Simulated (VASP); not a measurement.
Wanted: the native input for a VASP 6.6.1 run.

| Property | Result |
| --- | --- |
| Task | single point |
| Functional | PBEsol |
| Dispersion | D4 |
| Potentials or basis | VASP PAW PBE potentials, release 64 (Se, Mg) |
| Cutoff | 600 eV |
| k mesh | 8 × 8 × 8 |
| Occupations | fermi-dirac, width 0.05 eV |
| Spin | no spin polarisation |
| Dipole correction | no |
| Further INCAR settings | ALGO = Normal; EDIFF = 1e-06; NBANDS = 11 |

The structure of MgSe lies in POSCAR:

```
MgSe
1.0
    0.0000000000      2.7066705755      2.7066705755
    2.7066705755      0.0000000000      2.7066705755
    2.7066705755      2.7066705755      0.0000000000
Se Mg
1 1
Direct
    0.5000000000      0.5000000000      0.5000000000
    0.0000000000      0.0000000000      0.0000000000
```

One way to write it, as run:

INCAR

```
SYSTEM = MgSe
  ALGO = Normal
  EDIFF = 1E-6
  ENCUT = 600
  GGA = PS
  GGA_COMPAT = .False.
  ISIF = 2
  ISMEAR = -1
  IVDW = 13
  LASPH = .True.
  LCHARG = .False.
  LREAL = .False.
  LWAVE = .False.
  NBANDS = 11
  NELM = 120
  PREC = Accurate
  SIGMA = 0.05
```

KPOINTS

```
k-points
0
Gamma
  8 8 8
  0 0 0
```

Potentials or basis: VASP PAW PBE potentials, release 64 (Se, Mg).

Command:

```bash
$ cat potpaw_PBE.64/Se/POTCAR potpaw_PBE.64/Mg/POTCAR > POTCAR
$ mpirun -np 1 vasp_std > vasp.out
```

Results of the run:

```yaml
Pressure: -0.1 GPa
Band_gap_on_the_k_mesh: 1.79 eV, indirect (least direct gap 2.64 eV)
Dispersion_energy_per_atom: -0.177 eV
```

Caveat: the PAW data sets were made with another functional, which shifts forces and pressure a little.

Wall time 12 s on 1 thread of Intel(R) Xeon(R) Platinum 8488C (Sapphire Rapids) (shared host), peak memory 0.18 GiB.
